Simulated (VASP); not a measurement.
A run of VASP 6.6.1 is set up as follows.

File INCAR:

```
SYSTEM = SnH2
PREC = Accurate
ENCUT = 500
EDIFF = 1E-7
ISMEAR = 0
SIGMA = 0.15
LREAL = .False.
LASPH = .True.
NELM = 120
ALGO = Normal
ISIF = 3
LWAVE = .False.
LCHARG = .False.
GGA = PE
IBRION = 2
NSW = 36
EDIFFG = -0.08
GGA_COMPAT = .False.
NELMIN = 4
```

KPOINTS

```
Automatic mesh
0
Gamma
  5 5 3
  0 0 0
```

File POSCAR:

```
SnH2
1.0
    2.9210708300      0.0000000000      0.0000000000
   -1.4605354100      2.5297215400      0.0000000000
    0.0000000000      0.0000000000      6.0727697100
Sn H
1 2
Direct
    0.0000000000      0.0000000000      0.5000000000
    0.3333333300      0.6666666700      0.5000000000
    0.6666666700      0.3333333300      0.5000000000
```

Potentials or basis: VASP PAW PBE potentials, release 64 (Sn_d, H).

The run is started by

```sh
$ cat potpaw_PBE.64/Sn_d/POTCAR potpaw_PBE.64/H/POTCAR > POTCAR
$ mpirun -np 1 vasp_std > vasp.out
```

**Question.** Estimate the band gap on the k mesh.

**Answer.** Zero (band 8 reaches 1.39 eV, above the bottom of band 9 at 0.94 eV).

**Question.** What does it give for the space group after relaxing (to 0.05 Å)?

**Answer.** P6/mmm (No. 191).

**Question.** Estimate the relaxed cell.

**Answer.** a = 3.771 Å, b = 3.771 Å, c = 6.065 Å, α = 90.00°, β = 90.00°, γ = 120.00°.

Stress tensor (GPa, compression positive):
```
-0.28  0.00  0.00
 0.00 -0.28  0.00
 0.00  0.00 -0.36
```

Caveat: the k points lie up to 0.38 Å⁻¹ apart in the final cell; spin-orbit coupling is left out, which moves the levels of the heavy elements.

Cost: the PBE cell relaxation behind this (3 atoms in its input) needed 60 s of wall time on one MPI rank of Intel Xeon 8259CL. The host was shared with other jobs, which can slow a run.
